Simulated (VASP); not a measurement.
# SiO2 (P4_2/mnm) in VASP: notebook

Runs on SiO2. Level: LDA. Tasks: single point.

All numbers are computed with VASP 6.6.1; they aren't measurements. Logs are shortened: lines on timing, memory, paths and dates and some standing lists are left out, and cuts for length are marked.

### 1 The cell of the first run

Symmetry: P4_2/mnm, No. 136, tetragonal system. Conventional cell: a = 4.267 Å, b = 4.267 Å, c = 2.362 Å, α = 90.00°, β = 90.00°, γ = 90.00°. Si (site symmetry mmm) has 6 O at 1.66 to 1.84 Å within 2.2 Å. Within 2.2 Å of O (site symmetry m2m) lie 3 Si at 1.66 to 1.84 Å.

### 2 Single point, LDA (7.17 Å³/atom)

INCAR reads:

```
  PREC = Accurate
  ENCUT = 1340
  EDIFF = 1E-6
  ISMEAR = 0
  SIGMA = 0.05
  LREAL = F
  LASPH = T
  NELM = 120
  ALGO = Normal
  ISIF = 2
  LWAVE = F
  LCHARG = F
  NBANDS = 25
  GGA_COMPAT = F
```

KPOINTS reads:

```
Automatic mesh
0
Gamma
  6 6 10
```

POSCAR reads:

```
SiO2
1.0
    4.2666947603      0.0000000000      0.0000000000
    0.0000000000      4.2666947603      0.0000000000
    0.0000000000      0.0000000000      2.3624688888
Si O
2 4
Direct
    0.5000000000      0.5000000000      0.5000000000
    0.0000000000      0.0000000000      0.0000000000
    0.6944252994      0.6944252994      0.0000000000
    0.1944252994      0.8055747006      0.5000000000
    0.3055747006      0.3055747006      0.0000000000
    0.8055747006      0.1944252994      0.5000000000
```

Potentials or basis: VASP PAW LDA potentials, release 64 (Si, O_h).

Command:

```
$ cat potpaw_LDA.64/Si/POTCAR potpaw_LDA.64/O_h/POTCAR > POTCAR
$ mpirun -np 1 vasp_std > vasp.out
```

OUTCAR:

```text
PREC = Accurate
   ENCUT = 1340
   EDIFF = 1E-6
   ISMEAR = 0
   LREAL = F
   LASPH = T
   NELM = 120
   ISIF = 2

 ion  position               nearest neighbor table
   1  0.500  0.500  0.500-   3 1.66   5 1.66   3 1.66   5 1.66   4 1.84   6 1.84
   2  0.000  0.000  0.000-   4 1.66   6 1.66   4 1.66   6 1.66   5 1.84   3 1.84
   3  0.694  0.694  0.000-   1 1.66   1 1.66   2 1.84
   4  0.194  0.806  0.500-   2 1.66   2 1.66   1 1.84
   5  0.306  0.306  0.000-   1 1.66   1 1.66   2 1.84
   6  0.806  0.194  0.500-   2 1.66   2 1.66   1 1.84

  LATTYP: Found a simple tetragonal cell.
 ALAT       =     4.2666947603
 C/A-ratio  =     0.5537000000

  Lattice vectors:

 A1 = (   4.2666947603,   0.0000000000,   0.0000000000)
 A2 = (   0.0000000000,   4.2666947603,   0.0000000000)
 A3 = (   0.0000000000,   0.0000000000,   2.3624688888)

Analysis of symmetry for initial positions (statically):
=====================================================================
 Subroutine PRICEL returns:
 Original cell was already a primitive cell.

 Routine SETGRP: Setting up the symmetry group for a
 simple tetragonal supercell.

 Subroutine GETGRP returns: Found 16 space group operations
 (whereof  8 operations were pure point group operations)
 out of a pool of 16 trial point group operations.

The static configuration has the point symmetry D_2h.
 The point group associated with its full space group is D_4h.

Analysis of symmetry for dynamics (positions and initial velocities):
=====================================================================
 Subroutine PRICEL returns:
 Original cell was already a primitive cell.

 Routine SETGRP: Setting up the symmetry group for a
 simple tetragonal supercell.

 Subroutine GETGRP returns: Found 16 space group operations
 (whereof  8 operations were pure point group operations)
 out of a pool of 16 trial point group operations.

The dynamic configuration has the point symmetry D_2h.
 The point group associated with its full space group is D_4h.

 Subroutine INISYM returns: Found 16 space group operations
 (whereof  8 operations are pure point group operations),
 and found     1 'primitive' translations

----------------------------------------------------------------------------------------

                                     Primitive cell

  volume of cell :      43.0080

  direct lattice vectors                    reciprocal lattice vectors
     4.266694760  0.000000000  0.000000000     0.234373457  0.000000000  0.000000000
     0.000000000  4.266694760  0.000000000     0.000000000  0.234373457  0.000000000
     0.000000000  0.000000000  2.362468889     0.000000000  0.000000000  0.423285997

  length of vectors
     4.266694760  4.266694760  2.362468889     0.234373457  0.234373457  0.423285997

  position of ions in fractional coordinates (direct lattice)
     0.500000000  0.500000000  0.500000000
     0.000000000  0.000000000  0.000000000
     0.694425299  0.694425299  0.000000000
     0.194425299  0.805574701  0.500000000
     0.305574701  0.305574701  0.000000000
     0.805574701  0.194425299  0.500000000

  ion indices of the primitive-cell ions
   primitive index   ion index
                 1           1
                 2           2
                 3           3
                 4           4
                 5           5
                 6           6

----------------------------------------------------------------------------------------

 KPOINTS: Automatic mesh

Automatic generation of k-mesh.
 Grid dimensions read from file:
 generate k-points for:    6    6   10

 Generating k-lattice:

  Cartesian coordinates                     Fractional coordinates (reciprocal lattice)
     0.039062243  0.000000000  0.000000000     0.166666667  0.000000000  0.000000000
     0.000000000  0.039062243  0.000000000     0.000000000  0.166666667  0.000000000
     0.000000000  0.000000000  0.042328600     0.000000000  0.000000000  0.100000000

  Length of vectors
     0.039062243  0.039062243  0.042328600

  Shift w.r.t. Gamma in fractional coordinates (k-lattice)
     0.000000000  0.000000000  0.000000000

 Subroutine IBZKPT returns following result:
 ===========================================

 Found     60 irreducible k-points:

 Following reciprocal coordinates:
            Coordinates               Weight
  0.000000  0.000000  0.000000      1.000000
  0.166667  0.000000  0.000000      4.000000
  0.333333  0.000000  0.000000      4.000000
  0.500000  0.000000  0.000000      2.000000
  0.166667  0.166667  0.000000      4.000000
  0.333333  0.166667  0.000000      8.000000
[... 16 lines left out ...]
  0.333333  0.000000  0.200000      8.000000
  0.500000  0.000000  0.200000      4.000000
 [... further k-points ...]
   k-points           NKPTS =     60   k-points in BZ     NKDIM =     60   number of bands    NBANDS=     25
   number of dos      NEDOS =    301   number of ions     NIONS =      6
   total plane-waves  NPLWV =  81648
   dimension x,y,z NGX =    54 NGY =   54 NGZ =   28
   dimension x,y,z NGXF=   108 NGYF=  108 NGZF=   56
   ions per type =               2   4
   NGX,Y,Z   is equivalent  to a cutoff of  21.04, 21.04, 19.70 a.u.
   NGXF,Y,Z  is equivalent  to a cutoff of  42.08, 42.08, 39.41 a.u.
 SYSTEM =  unknown system
   PREC   = accura    normal or accurate (medium, high low for compatibility)
   ISTART =      0    job   : 0-new  1-cont  2-samecut
   ICHARG =      2    charge: 1-file 2-atom 10-const
   ISPIN  =      1    spin polarized calculation?
   LNONCOLLINEAR =      F non collinear calculations
   LSORBIT =      F    spin-orbit coupling
   LASPH  =      T    aspherical Exc in radial PAW
   ENCUT  = 1340.0 eV  98.49 Ry    9.92 a.u.  12.74 12.74  7.05*2*pi/ulx,y,z
   NELM   =    120;   NELMIN=  2; NELMDL= -5     # of ELM steps
   EDIFF  = 0.1E-05   stopping-criterion for ELM
   LREAL  =      F    real-space projection
[... 7 lines left out ...]
   TEBEG  =    0.0;   TEEND  =   0.0 temperature during run
   PSTRESS=    0.0 pullay stress
   NELECT =      32.0000    total number of electrons
   NUPDOWN=      -1.0000    fix difference up-down
   EMIN   =  10.00;   EMAX   =-10.00  energy-range for DOS
   EFERMI =   0.00;   METHOD = LEGACY
   ISMEAR =     0;   SIGMA  =   0.05  broadening in eV -4-tet -1-fermi 0-gaus
   EFERMI_NEDOS =   21; number of points for ismear=-14 and -15
   IALGO  =     38    algorithm
   IMIX   =      4    mixing-type and parameters
     AMIX     =   0.40;   BMIX     =  1.00
     AMIX_MAG =   1.60;   BMIX_MAG =  1.00
  volume/ion in A,a.u.               =       7.17        48.37
  Fermi-wavevector in a.u.,A,eV,Ry     =   1.483457  2.803328 29.941604  2.200646
  Thomas-Fermi vector in A             =   2.597117
   LORBIT       =      0    0 simple, 1 ext, 2 COOP (PROOUT), +10 PAW based schemes
   GGA     = CA    functional components
   LHFCALC =     F    Hartree Fock is set to
   AEXX    =    0.0000 exact exchange contribution
   IVDW    =     0    specifies the selected vdW correction
   LEPSILON=     F    determine dielectric tensor
   LRPA    =     F    only Hartree local field effects (RPA)
 non-spin polarized calculation
 Gauss-broadening in eV      SIGMA  =   0.05
  energy-cutoff  :     1340.00
  volume of cell :       43.01
 maximum number of plane-waves:      4816
 NGX is ok and might be reduce to    54

 number of electron      32.0000000 magnetization

 Free energy of the ion-electron system (eV)
  ---------------------------------------------------
  ext. energy  EPLUGINS =         0.00000000
  ---------------------------------------------------
  free energy    TOTEN  =       -50.45593038 eV

  energy without entropy =      -50.45593038  energy(sigma->0) =      -50.45593038

 E-fermi :   9.7803     XC(G=0): -13.1030

 val. band max:        9.5195708278   @ k =   0.0000   0.0000   0.0000
 cond. band min:      16.5257299433   @ k =   0.0000   0.0000   0.0000
 fundamental gap:      7.0061591155
 Fermi energy:         9.7802560522

 k-point     1 :       0.0000    0.0000    0.0000
  band No.  band energies     occupation
      1     -13.6393      2.00000
      2      -9.8884      2.00000
      3      -9.8617      2.00000
      4      -9.8617      2.00000
      5      -1.7196      2.00000
      6       2.0443      2.00000
[... 17 lines left out ...]
     24      24.9452      0.00000
     25      25.0507      0.00000

 k-point     2 :       0.1667    0.0000    0.0000
  band No.  band energies     occupation
      1     -13.4977      2.00000
      2     -10.6864      2.00000
      3      -9.7855      2.00000
      4      -9.3462      2.00000
      5      -1.6325      2.00000
      6       1.3721      2.00000
[... 17 lines left out ...]
     24      25.0131      0.00000
     25      25.1464      0.00000

 k-point     3 :       0.3333    0.0000    0.0000
  band No.  band energies     occupation
      1     -13.0826      2.00000
      2     -11.5916      2.00000
      3      -9.5825      2.00000
      4      -9.1959      2.00000
      5      -1.2981      2.00000
      6       0.2977      2.00000
[... 17 lines left out ...]
     24      24.5522      0.00000
     25      25.6553      0.00000

 k-point     4 :       0.5000    0.0000    0.0000
  band No.  band energies     occupation
      1     -12.4263      2.00000
      2     -12.4263      2.00000
      3      -9.3357      2.00000
      4      -9.3357      2.00000
      5      -0.6416      2.00000
      6      -0.6416      2.00000
[... 17 lines left out ...]
     24      24.0954      0.00000
     25      25.4446      0.00000
[... 477 lines left out ...]
 k-point    22 :       0.1667    0.0000    0.2000
  band No.  band energies     occupation
      1     -12.7859      2.00000
      2     -10.1826      2.00000
      3      -9.3291      2.00000
      4      -9.0032      2.00000
      5      -1.0950      2.00000
      6       1.8702      2.00000
[... 17 lines left out ...]
     24      24.6986      0.00000
     25      24.7901      0.00000

 k-point    23 :       0.3333    0.0000    0.2000
  band No.  band energies     occupation
      1     -12.3927      2.00000
      2     -11.0021      2.00000
      3      -9.1620      2.00000
      4      -8.8658      2.00000
      5      -0.6704      2.00000
      6       0.8533      2.00000
[... 17 lines left out ...]
     24      24.4419      0.00000
     25      24.7475      0.00000

 k-point    24 :       0.5000    0.0000    0.2000
  band No.  band energies     occupation
      1     -11.7758      2.00000
      2     -11.7758      2.00000
      3      -8.9660      2.00000
      4      -8.9660      2.00000
      5      -0.0163      2.00000
      6      -0.0163      2.00000
[... 17 lines left out ...]
     24      24.2327      0.00000
     25      25.0597      0.00000

 [... further k-points ...]

------------------------ aborting loop because EDIFF is reached ----------------------------------------

  FORCE on cell =-STRESS in cart. coord.  units (eV):
  Direction    XX          YY          ZZ          XY          YZ          ZX
  --------------------------------------------------------------------------------------
  -------------------------------------------------------------------------------------
  Total        1.3656580      1.3656580     29.0201053      0.0000000      0.0000000      0.0000000
  in kB       50.8748669     50.8748669   1081.0861880      0.0000000      0.0000000      0.0000000
  external PRESSURE =     394.2786406 kB  Pullay stress =       0.0000000 kB

 VOLUME and BASIS-vectors are now :
 -----------------------------------------------------------------------------
  energy-cutoff  :     1340.00
  volume of cell :       43.01
      direct lattice vectors                 reciprocal lattice vectors
     4.266694760  0.000000000  0.000000000     0.234373457  0.000000000  0.000000000
     0.000000000  4.266694760  0.000000000     0.000000000  0.234373457  0.000000000
     0.000000000  0.000000000  2.362468889     0.000000000  0.000000000  0.423285997

 POSITION                                       TOTAL-FORCE (eV/Angst)
 -----------------------------------------------------------------------------------
      2.13335      2.13335      1.18123         0.000000      0.000000     -0.000000
      0.00000      0.00000      0.00000         0.000000      0.000000     -0.000000
      2.96290      2.96290      0.00000        -0.004661     -0.004661      0.000000
      0.82955      3.43714      1.18123        -0.004661      0.004661     -0.000000
      1.30379      1.30379      0.00000         0.004661      0.004661     -0.000000
      3.43714      0.82955      1.18123         0.004661     -0.004661      0.000000
 -----------------------------------------------------------------------------------
    total drift:                               -0.000000      0.000000     -0.000000

  FREE ENERGIE OF THE ION-ELECTRON SYSTEM (eV)
  ---------------------------------------------------
  free  energy   TOTEN  =       -50.4559303835 eV

  energy  without entropy=      -50.4559303835  energy(sigma->0) =      -50.45593038
```

Wall time 7.2 min (1 thread of AMD EPYC 7R43 (Zen 3), shared host); peak memory 0.31 GiB.

Results:

```
Free energy            : -50.4559 eV
Pressure               : 39.4 GPa
Largest force          : 0.007 eV/Å
Band gap on the k mesh : 7.01 eV
```

Forces on the atoms (eV/Å):
```
Si   0.000  0.000  0.000
Si   0.000  0.000  0.000
O   -0.005 -0.005  0.000
O   -0.005  0.005  0.000
O    0.005  0.005  0.000
O    0.005 -0.005  0.000
```

Stress tensor (GPa, compression positive):
```
  5.09   0.00   0.00
  0.00   5.09   0.00
  0.00   0.00 108.11
```

Levels at points of the mesh, in eV from the valence-band top:
```
           k point  band 14  band 15  band 16  band 17  band 18  band 19
(0.00, 0.00, 0.00)    -1.01    -1.01     0.00     7.01     9.54    10.88
(0.50, 0.00, 0.00)    -1.69    -1.26    -1.26     9.13     9.13    11.09
(0.50, 0.50, 0.00)    -2.48    -2.15    -2.15     9.44     9.44    11.28
(0.00, 0.00, 0.50)    -2.80    -2.77    -2.77     9.84     9.84    12.49
(0.50, 0.00, 0.50)    -2.52    -1.73    -1.73     9.20     9.20     9.53
(0.50, 0.50, 0.50)    -2.02    -1.51    -1.51     7.60     7.60    11.14
```

Caveat: the stress differs along the axes, from 5 to 108 GPa. A k mesh can miss the band edges.

### 3 Single point, LDA (6.92 Å³/atom)

This run uses another cell than the first one, of 6.92 Å³/atom.

INCAR reads:

```
SYSTEM = SiO2
PREC     = Accurate       ! precision mode
ENCUT    = 1340           ! plane-wave cutoff, eV
EDIFF    = 1E-6           ! SCF threshold, eV
ISMEAR   = 0              ! smearing method
SIGMA    = 0.05           ! smearing width, eV
LREAL    = .FALSE.        ! projectors in reciprocal space
LASPH    = .TRUE.         ! aspherical terms in the spheres
NELM     = 120            ! most SCF steps
ALGO     = Normal         ! electronic algorithm
ISIF     = 2              ! what is computed and relaxed
LWAVE    = .FALSE.        ! write WAVECAR
LCHARG   = .FALSE.        ! write CHGCAR
GGA      = CA             ! functional
NBANDS   = 25             ! bands
GGA_COMPAT= .FALSE.
```

KPOINTS reads:

```
regular mesh
0
G
  6 6 10
  0 0 0
```

POSCAR, as its differences from that of step 2:

```diff
@@ -2,5 +2,5 @@
 1.0
-    4.2666947603      0.0000000000      0.0000000000
-    0.0000000000      4.2666947603      0.0000000000
-    0.0000000000      0.0000000000      2.3624688888
+    4.2690235807      0.0000000000      0.0000000000
+    0.0000000000      4.2690235807      0.0000000000
+    0.0000000000      0.0000000000      2.2792316897
 Si O
```

Potentials or basis: VASP PAW LDA potentials, release 64 (Si, O_h).

Command:

```
$ cat potpaw_LDA.64/Si/POTCAR potpaw_LDA.64/O_h/POTCAR > POTCAR
$ mpirun -np 1 vasp_std > vasp.out
```

Wall time 2.5 min (1 thread of Intel Xeon Platinum 8488C (Sapphire Rapids), shared host); peak memory 0.33 GiB.

Results (log left out):

- Free energy: -49.1952 eV
- Pressure: 62.3 GPa
- Largest force: 0.379 eV/Å
- Band gap on the k mesh: 7.30 eV

Forces in eV/Å, atoms in the order of the input:
```
Si   0.000  0.000  0.000
Si   0.000  0.000  0.000
O    0.268  0.268  0.000
O    0.268 -0.268  0.000
O   -0.268 -0.268  0.000
O   -0.268  0.268  0.000
```

Stress tensor (GPa, compression positive):
```
 13.64   0.00   0.00
  0.00  13.64   0.00
  0.00   0.00 159.57
```

Levels at points of the mesh, in eV from the valence-band top:
```csv
k point,band 14,band 15,band 16,band 17,band 18,band 19
"(0.00, 0.00, 0.00)",-1.02,-0.88,0.00,7.30,10.51,11.32
"(0.50, 0.00, 0.00)",-1.31,-1.22,-1.22,9.12,9.12,11.97
"(0.50, 0.50, 0.00)",-1.92,-1.67,-1.67,9.87,9.87,11.21
"(0.00, 0.00, 0.50)",-2.73,-2.66,-2.66,10.35,10.35,12.75
"(0.50, 0.00, 0.50)",-2.50,-1.65,-1.65,9.53,9.53,9.72
"(0.50, 0.50, 0.50)",-2.02,-1.42,-1.42,7.97,7.97,11.27
```

Caveat: the stress differs along the axes, from 14 to 160 GPa. A k mesh can miss the band edges.

### 4 Single point, LDA (7.41 Å³/atom)

This run uses another cell than the first one, of 7.41 Å³/atom.

INCAR reads:

```
SYSTEM = SiO2
ALGO = Normal
EDIFF = 1E-6
ENCUT = 1340
GGA_COMPAT = .FALSE.
ISIF = 2
ISMEAR = 0
LASPH = .TRUE.
LCHARG = .TRUE.
LELF = .TRUE.
LREAL = .FALSE.
LVHAR = .TRUE.
LWAVE = .FALSE.
NBANDS = 25
NELM = 120
PREC = Accurate
SIGMA = 0.05
```

KPOINTS reads:

```
k-points
0
G
  6 6 10
  0 0 0
```

POSCAR, as its differences from that of step 3:

```diff
@@ -2,5 +2,5 @@
 1.0
-    4.2690235807      0.0000000000      0.0000000000
-    0.0000000000      4.2690235807      0.0000000000
-    0.0000000000      0.0000000000      2.2792316897
+    3.9634002722      0.0000000000      0.0000000000
+    0.0000000000      3.9634002722      0.0000000000
+    0.0000000000      0.0000000000      2.8314531545
 Si O
```

Command:

```
$ cat potpaw_LDA.64/Si/POTCAR potpaw_LDA.64/O_h/POTCAR > POTCAR
$ mpirun -np 1 vasp_std > vasp.out
```

It took 1.8 min on 1 thread of Intel Xeon 6975P-C (Granite Rapids), shared host; peak memory 0.34 GiB.

Results (log left out):

| Item | Value |
| --- | --- |
| Free energy | -51.5044 eV |
| Pressure | 10.0 GPa |
| Largest force | 0.577 eV/Å |
| Band gap on the k mesh | 5.22 eV |

Forces on the atoms (eV/Å):
```
Si   0.000  0.000  0.000
Si   0.000  0.000  0.000
O    0.408  0.408  0.000
O    0.408 -0.408  0.000
O   -0.408 -0.408  0.000
O   -0.408  0.408  0.000
```

Stress tensor (GPa, compression positive):
```
 25.88   0.00   0.00
  0.00  25.88   0.00
  0.00   0.00 -21.79
```

Levels at points of the mesh, in eV from the valence-band top:
```csv
k point,band 12,band 13,band 14,band 15,band 16,band 17,band 18,band 19,band 20,band 21
"(0.00, 0.00, 0.00)",-3.61,-2.75,-0.70,-0.70,0.00,5.22,5.94,7.23,7.23,10.27
"(0.50, 0.00, 0.00)",-3.97,-2.98,-2.98,-0.96,-0.96,7.22,7.22,8.11,8.11,12.36
"(0.50, 0.50, 0.00)",-3.86,-3.09,-3.09,-1.92,-1.92,6.93,6.93,9.36,9.36,13.98
"(0.00, 0.00, 0.50)",-4.40,-3.60,-3.60,-2.62,-2.62,9.84,9.84,12.30,12.30,12.91
"(0.50, 0.00, 0.50)",-4.08,-2.00,-2.00,-1.66,-1.66,9.45,9.45,11.41,11.41,12.41
"(0.50, 0.50, 0.50)",-4.14,-1.42,-1.42,-1.39,-1.39,8.06,8.06,11.61,11.61,11.97
```

Caveat: the stress differs along the axes, from -22 to 26 GPa.

[end of part 1 of 2]
